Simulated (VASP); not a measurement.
# La2AlF (I4/mmm) in VASP: further runs

Runs on La2AlF. Level: PBE. Tasks: relaxation of cell and atoms, single point.

Everything below comes from runs of VASP 6.6.1. Logs are shortened: lines on timing, memory, paths and dates and some standing lists are left out, and cuts for length are marked.

## 1. The cell of the first run

Symmetry: I4/mmm, No. 139, tetragonal system. The conventional cell has a = 4.729 Å, b = 4.729 Å, c = 8.059 Å, α = 90.00°, β = 90.00°, γ = 90.00°. Within 2.5 Å of La (site symmetry 4mm) lie 1 F at 1.86 Å and 1 Al at 2.17 Å. Al (site symmetry 4/mmm) has 2 La at 2.17 Å within 2.9 Å. F (site symmetry 4/mmm) has 2 La at 1.86 Å within 2.5 Å.

The cell was generated, and may not be a known phase.

## 2. Relaxation of cell and atoms, PBE

File INCAR:

```
SYSTEM = La2AlF
  PREC = Accurate
  ENCUT = 600
  EDIFF = 1E-6
  ISMEAR = 0
  SIGMA = 0.1
  LREAL = .False.
  LASPH = .True.
  NELM = 60
  ALGO = Normal
  ISIF = 3
  LWAVE = .False.
  LCHARG = .False.
  GGA = PE
  IBRION = 2
  NSW = 90
  EDIFFG = -0.04
```

File KPOINTS:

```
Automatic mesh
0
Gamma
  6 6 6
  0 0 0
```

File POSCAR:

```
La2AlF
1.0
   -2.3646148600      2.3646148600      4.0293941000
    2.3646148600     -2.3646148600      4.0293941000
    2.3646148600      2.3646148600     -4.0293941000
La Al F
2 1 1
Direct
    0.2308350900      0.2308350900      0.0000000000
    0.7691649100      0.7691649100      0.0000000000
    0.5000000000      0.5000000000      0.0000000000
    0.0000000000      0.0000000000      0.0000000000
```

Potentials or basis: VASP PAW PBE potentials, release 64 (La, Al, F).

Started as:

```sh
$ cat potpaw_PBE.64/La/POTCAR potpaw_PBE.64/Al/POTCAR potpaw_PBE.64/F/POTCAR > POTCAR
$ mpirun -np 1 vasp_std > vasp.out
```

OUTCAR:

```text
SYSTEM = La2AlF
   PREC = Accurate
   ENCUT = 600
   EDIFF = 1E-6
   ISMEAR = 0
   LREAL = .False.
   LASPH = .True.
   NELM = 60
   ISIF = 3
   GGA = PE
   IBRION = 2
   NSW = 90
   EDIFFG = -0.04

 ion  position               nearest neighbor table
   1  0.231  0.231  0.000-   4 1.86   3 2.17   2 3.36   2 3.36   2 3.36   2 3.36
   2  0.769  0.769  0.000-   4 1.86   3 2.17   1 3.36   1 3.36   1 3.36   1 3.36
   3  0.500  0.500  0.000-   1 2.17   2 2.17
   4  0.000  0.000  0.000-   1 1.86   2 1.86

  LATTYP: Found a body centered tetragonal cell.
 ALAT       =     4.7292297200
 C/A-ratio  =     1.7040382213

  Lattice vectors:

 A1 = (  -2.3646148600,   2.3646148600,   4.0293941000)
 A2 = (   2.3646148600,  -2.3646148600,   4.0293941000)
 A3 = (   2.3646148600,   2.3646148600,  -4.0293941000)

Analysis of symmetry for initial positions (statically):
=====================================================================
 Subroutine PRICEL returns:
 Original cell was already a primitive cell.

 Routine SETGRP: Setting up the symmetry group for a
 body centered tetragonal supercell.

 Subroutine GETGRP returns: Found 16 space group operations
 (whereof 16 operations were pure point group operations)
 out of a pool of 16 trial point group operations.

The static configuration has the point symmetry D_4h.

Analysis of symmetry for dynamics (positions and initial velocities):
=====================================================================
 Subroutine PRICEL returns:
 Original cell was already a primitive cell.

 Routine SETGRP: Setting up the symmetry group for a
 body centered tetragonal supercell.

 Subroutine GETGRP returns: Found 16 space group operations
 (whereof 16 operations were pure point group operations)
 out of a pool of 16 trial point group operations.

The dynamic configuration has the point symmetry D_4h.

 Subroutine INISYM returns: Found 16 space group operations
 (whereof 16 operations are pure point group operations),
 and found     1 'primitive' translations

[... 155 lines left out ...]
  -------------------------------------------------------------------------------------
  Total        1.3105855      1.3105855     77.7035444      0.0000000      0.0000000      0.0000000
  in kB       23.2999700     23.2999700   1381.4362415      0.0000000      0.0000000      0.0000000
  external PRESSURE =     476.0120605 kB  Pullay stress =       0.0000000 kB
[... 25 lines left out ...]
--------------------------------------- Ionic step        2  -------------------------------------------

 number of electron      32.0000017 magnetization

------------------------ aborting loop EDIFF was not reached (unconverged)  ----------------------------

  FORCE on cell =-STRESS in cart. coord.  units (eV):
  Direction    XX          YY          ZZ          XY          YZ          ZX
  --------------------------------------------------------------------------------------
  -------------------------------------------------------------------------------------
  Total      589.5210952    589.5210952     34.1857657      0.0000000      0.0000000      0.0000000
  in kB     5243.2757830   5243.2757830    304.0525584      0.0000000      0.0000000      0.0000000
  external PRESSURE =    3596.8680415 kB  Pullay stress =       0.0000000 kB
[... 585 lines left out ...]
     19      -0.5426      0.00000
     20      -0.2914      0.00000

 [... further k-points ...]

------------------------ aborting loop EDIFF was not reached (unconverged)  ----------------------------

  FORCE on cell =-STRESS in cart. coord.  units (eV):
  Direction    XX          YY          ZZ          XY          YZ          ZX
  --------------------------------------------------------------------------------------
  -------------------------------------------------------------------------------------
  Total      281.0759068    281.0759068    -80.6813739      0.0000000      0.0000000     -0.0000000
  in kB     1182.3775786   1182.3775786   -339.3953204      0.0000000      0.0000000     -0.0000000
  external PRESSURE =     675.1199456 kB  Pullay stress =       0.0000000 kB

 VOLUME and BASIS-vectors are now :
 -----------------------------------------------------------------------------
  energy-cutoff  :      600.00
  volume of cell :      380.87
      direct lattice vectors                 reciprocal lattice vectors
    -2.478191519  2.478191519 15.504161844     0.000000000  0.201760032  0.032249405
     2.478191519 -2.478191519 15.504161844     0.201760032  0.000000000  0.032249405
     2.478191519  2.478191519-15.504161844     0.201760032  0.201760032  0.000000000

 POSITION                                       TOTAL-FORCE (eV/Angst)
 -----------------------------------------------------------------------------------
      0.00000      0.00000      6.33042         0.000000     -0.000000     -0.817125
      0.00000      0.00000     24.67790        -0.000000      0.000000      0.817125
      0.00000      0.00000     15.50416         0.000000     -0.000000      0.000000
      0.00000      0.00000      0.00000         0.000000     -0.000000      0.000000
 -----------------------------------------------------------------------------------
    total drift:                               -0.000000     -0.000000      0.000000
[... 1124 lines left out ...]
     19      11.7482      0.00000
     20      11.7998      0.00000

 [... further k-points ...]

[... ionic steps 4 to 18 ...]

--------------------------------------- Ionic step       19  -------------------------------------------

 number of electron      31.9999998 magnetization

------------------------ aborting loop because EDIFF is reached ----------------------------------------
[... 71 lines left out ...]
--------------------------------------- Ionic step       21  -------------------------------------------

 number of electron      31.9999996 magnetization

 Free energy of the ion-electron system (eV)
  ---------------------------------------------------
  ext. energy  EPLUGINS =         0.00000000
  ---------------------------------------------------
  free energy    TOTEN  =       -18.74338879 eV

  energy without entropy =      -18.71568714  energy(sigma->0) =      -18.72953796

 E-fermi :   6.0613     XC(G=0):  -9.1170

 val. band max:        6.0589186278   @ k =  -0.3333   0.1667  -0.0000
 cond. band min:       6.0753343897   @ k =   0.1667   0.0000   0.0000
 fundamental gap:      0.0164157619
 Fermi energy:         6.0613412765
[... 583 lines left out ...]
  FREE ENERGIE OF THE ION-ELECTRON SYSTEM (eV)
  ---------------------------------------------------
  free  energy   TOTEN  =       -18.7433887853 eV

  energy  without entropy=      -18.7156871398  energy(sigma->0) =      -18.72953796

 reached required accuracy - stopping structural energy minimisation
```

CONTCAR:

```text
La2AlF
   1.00000000000000
    -2.2317711463199688    2.2317711463199688    5.7276192606439640
     2.2317711463199688   -2.2317711463199688    5.7276192606439640
     2.2317711463199688    2.2317711463199688   -5.7276192606439640
  La              Al              F
     2     1     1
Direct
     0.1929441909383202    0.1929441909383202    0.0000000000000000
     0.8070558090616796    0.8070558090616796    0.0000000000000000
     0.5000000000000000    0.5000000000000000    0.0000000000000000
     0.0000000000000000    0.0000000000000000    0.0000000000000000

  0.00000000E+00  0.00000000E+00  0.00000000E+00
  0.00000000E+00  0.00000000E+00  0.00000000E+00
  0.00000000E+00  0.00000000E+00  0.00000000E+00
  0.00000000E+00  0.00000000E+00  0.00000000E+00
```

Run time: 21 min. Hardware: 1 thread of Intel Xeon 6975P-C (Granite Rapids), shared host; peak memory 0.37 GiB.

What came out:

| Quantity | Value |
| --- | --- |
| Free energy | -18.7434 eV |
| Relaxed volume | 28.53 Å³/atom |
| Relaxed cell | a = 6.540 Å, b = 6.540 Å, c = 6.540 Å, α = 140.09°, β = 140.09°, γ = 57.71° |
| Space group after relaxing (to 0.1 Å) | I4/mmm (No. 139) |
| Pressure after relaxing | 0.0 GPa |
| Largest force after relaxing | 0.029 eV/Å |
| Band gap on the k mesh | zero (bands 16 and 17 overlap by 0.66 eV) |

Forces in eV/Å, atoms in the order of the input:
```
La   0.000  0.000 -0.029
La   0.000  0.000  0.029
Al   0.000  0.000  0.000
F    0.000  0.000  0.000
```

Stress tensor (GPa, compression positive):
```
-0.04  0.00  0.00
 0.00 -0.04  0.00
 0.00  0.00  0.09
```

Final structure:
```yaml
crystal:
  lattice:
    - [-2.23177, 2.23177, 5.72762]
    - [2.23177, -2.23177, 5.72762]
    - [2.23177, 2.23177, -5.72762]
  atoms:
    - { symbol: La, position: [0.19294, 0.19294, 0.00000] }
    - { symbol: La, position: [0.80706, 0.80706, 0.00000] }
    - { symbol: Al, position: [0.50000, 0.50000, 0.00000] }
    - { symbol: F, position: [0.00000, 0.00000, 0.00000] }
```

Levels at points of the mesh, in eV from the Fermi level:
| k point | band 13 | band 14 | band 15 | band 16 | band 17 | band 18 | band 19 | band 20 |
| --- | --- | --- | --- | --- | --- | --- | --- | --- |
| (0.00, 0.00, 0.00) | -4.94 | -1.61 | -0.69 | -0.20 | 0.26 | 0.85 | 0.85 | 1.30 |
| (0.50, 0.00, 0.00) | -3.43 | -1.63 | -0.68 | -0.50 | 0.09 | 0.58 | 1.11 | 1.48 |
| (0.50, 0.50, 0.00) | -3.73 | -0.64 | -0.36 | 0.56 | 0.61 | 1.10 | 1.38 | 1.39 |
| (0.50, 0.50, 0.50) | -4.49 | -2.21 | -1.73 | 0.30 | 1.07 | 1.20 | 1.20 | 1.70 |

Caveat: the volume moved by over 15 % at a fixed basis, so the end points are rough; spin-orbit coupling is left out, which moves the levels of the heavy elements.

## 3. Single point, PBE

This run uses another cell than the first one, of 29.21 Å³/atom.

File INCAR:

```
SYSTEM = La2AlF
  PREC = Accurate
  ENCUT = 520
  EDIFF = 1E-6
  ISMEAR = 0
  SIGMA = 0.1
  LREAL = .False.
  LASPH = .True.
  NELM = 100
  ALGO = Normal
  ISIF = 2
  LWAVE = .False.
  LCHARG = .False.
  GGA = PE
  NBANDS = 24
```

File KPOINTS:

```
regular mesh
0
Gamma
  14 14 14
  0 0 0
```

File POSCAR:

```
La2AlF
1.0
   -2.2241894352      2.2241894352      5.9053026081
    2.2241894352     -2.2241894352      5.9053026081
    2.2241894352      2.2241894352     -5.9053026081
La Al F
2 1 1
Direct
    0.1896325183      0.1896325183      0.0000000000
    0.8103674817      0.8103674817      0.0000000000
    0.5000000000      0.5000000000      0.0000000000
    0.0000000000      0.0000000000      0.0000000000
```

Potentials or basis: VASP PAW PBE potentials, release 64 (La, Al, F).

Started as:

```sh
$ cat potpaw_PBE.64/La/POTCAR potpaw_PBE.64/Al/POTCAR potpaw_PBE.64/F/POTCAR > POTCAR
$ mpirun -np 1 vasp_std > vasp.out
```

OUTCAR:

```text
SYSTEM = La2AlF
   PREC = Accurate
   ENCUT = 520
   EDIFF = 1E-6
   ISMEAR = 0
   LREAL = .False.
   LASPH = .True.
   NELM = 100
   ISIF = 2
   GGA = PE

 ion  position               nearest neighbor table
   1  0.190  0.190  0.000-   4 2.24   2 3.45   2 3.45   2 3.45   2 3.45
   2  0.810  0.810  0.000-   4 2.24   1 3.45   1 3.45   1 3.45   1 3.45
   3  0.500  0.500  0.000-
   4  0.000  0.000  0.000-   1 2.24   2 2.24

  LATTYP: Found a body centered tetragonal cell.
 ALAT       =     4.4483788704
 C/A-ratio  =     2.6550358142

  Lattice vectors:

 A1 = (  -2.2241894352,   2.2241894352,   5.9053026081)
 A2 = (   2.2241894352,  -2.2241894352,   5.9053026081)
 A3 = (   2.2241894352,   2.2241894352,  -5.9053026081)

Analysis of symmetry for initial positions (statically):
=====================================================================
 Subroutine PRICEL returns:
 Original cell was already a primitive cell.

 Routine SETGRP: Setting up the symmetry group for a
 body centered tetragonal supercell.

 Subroutine GETGRP returns: Found 16 space group operations
 (whereof 16 operations were pure point group operations)
[... 169 lines left out ...]
 E-fermi :   5.9505     XC(G=0):  -9.0331

 val. band max:        5.9492982528   @ k =   0.2857   0.0714  -0.0000
 cond. band min:       5.9508809916   @ k =  -0.4286   0.1429   0.0714
 fundamental gap:      0.0015827389
 Fermi energy:         5.9505099906

 k-point     1 :       0.0000    0.0000    0.0000
  band No.  band energies     occupation
      1     -27.1825      2.00000
      2     -26.8296      2.00000
      3     -19.5309      2.00000
      4     -11.1267      2.00000
      5     -11.1267      2.00000
      6     -11.0265      2.00000
[... 637 lines left out ...]
     23       7.7148      0.00000
     24       7.7803      0.00000

 [... further k-points ...]

------------------------ aborting loop because EDIFF is reached ----------------------------------------

  FORCE on cell =-STRESS in cart. coord.  units (eV):
  Direction    XX          YY          ZZ          XY          YZ          ZX
  --------------------------------------------------------------------------------------
  -------------------------------------------------------------------------------------
  Total       -0.0279413     -0.0279413     -0.1265337      0.0000000      0.0000000      0.0000000
  in kB       -0.3830996     -0.3830996     -1.7348870      0.0000000      0.0000000      0.0000000
  external PRESSURE =      -0.8336954 kB  Pullay stress =       0.0000000 kB

 VOLUME and BASIS-vectors are now :
 -----------------------------------------------------------------------------
  energy-cutoff  :      520.00
  volume of cell :      116.85
      direct lattice vectors                 reciprocal lattice vectors
    -2.224189435  2.224189435  5.905302608     0.000000000  0.224800996  0.084669666
     2.224189435 -2.224189435  5.905302608     0.224800996  0.000000000  0.084669666
     2.224189435  2.224189435 -5.905302608     0.224800996  0.224800996  0.000000000

 POSITION                                       TOTAL-FORCE (eV/Angst)
 -----------------------------------------------------------------------------------
      0.00000      0.00000      2.23967         0.000000      0.000000     -0.013610
      0.00000      0.00000      9.57093         0.000000      0.000000      0.013610
      0.00000      0.00000      5.90530        -0.000000     -0.000000      0.000000
      0.00000      0.00000      0.00000        -0.000000     -0.000000      0.000000
 -----------------------------------------------------------------------------------
    total drift:                               -0.000000     -0.000000      0.000000

  FREE ENERGIE OF THE ION-ELECTRON SYSTEM (eV)
  ---------------------------------------------------
  free  energy   TOTEN  =       -18.9891218043 eV

  energy  without entropy=      -18.9645159814  energy(sigma->0) =      -18.97681889
```

OSZICAR:

```text
N       E                     dE             d eps       ncg     rms          rms(c)
DAV:   1     0.357767174550E+03    0.35777E+03   -0.11301E+04 11736   0.169E+03
DAV:   2     0.498870425208E+02   -0.30788E+03   -0.29885E+03 18392   0.301E+02
DAV:   3    -0.147195519155E+02   -0.64607E+02   -0.63493E+02 17480   0.162E+02
DAV:   4    -0.196180622096E+02   -0.48985E+01   -0.46084E+01 21352   0.399E+01
DAV:   5    -0.201886789469E+02   -0.57062E+00   -0.55451E+00 20784   0.156E+01    0.667E+00
DAV:   6    -0.189451234672E+02    0.12436E+01   -0.65929E+00 17704   0.143E+01    0.304E+00
DAV:   7    -0.189823337839E+02   -0.37210E-01   -0.62899E-01 21680   0.788E+00    0.169E+00
DAV:   8    -0.189856225679E+02   -0.32888E-02   -0.92753E-02 18032   0.218E+00    0.329E-01
DAV:   9    -0.189885699713E+02   -0.29474E-02   -0.16735E-02 22872   0.114E+00    0.174E-01
DAV:  10    -0.189889832422E+02   -0.41327E-03   -0.96949E-04 19592   0.238E-01    0.111E-01
DAV:  11    -0.189891273624E+02   -0.14412E-03   -0.50655E-04 20304   0.197E-01    0.197E-02
DAV:  12    -0.189891213303E+02    0.60321E-05   -0.61736E-05 20904   0.664E-02    0.103E-02
DAV:  13    -0.189891219572E+02   -0.62688E-06   -0.10931E-05 20072   0.273E-02    0.284E-03
DAV:  14    -0.189891218043E+02    0.15289E-06   -0.87294E-07 11712   0.113E-02
   1 F= -.18989122E+02 E0= -.18976819E+02  d E =-.246058E-01
```

Wall time 11 min (1 thread of Intel Xeon 6975P-C (Granite Rapids), shared host); peak memory 0.91 GiB.

What came out:

- Free energy: -18.9891 eV
- Pressure: -0.1 GPa
- Largest force: 0.014 eV/Å
- Band gap on the k mesh: zero (bands 16 and 17 overlap by 0.65 eV)

Forces in eV/Å, atoms in the order of the input:
```
La   0.000  0.000 -0.014
La   0.000  0.000  0.014
Al   0.000  0.000  0.000
F    0.000  0.000  0.000
```

Caveat: spin-orbit coupling is left out, which moves the levels of the heavy elements.
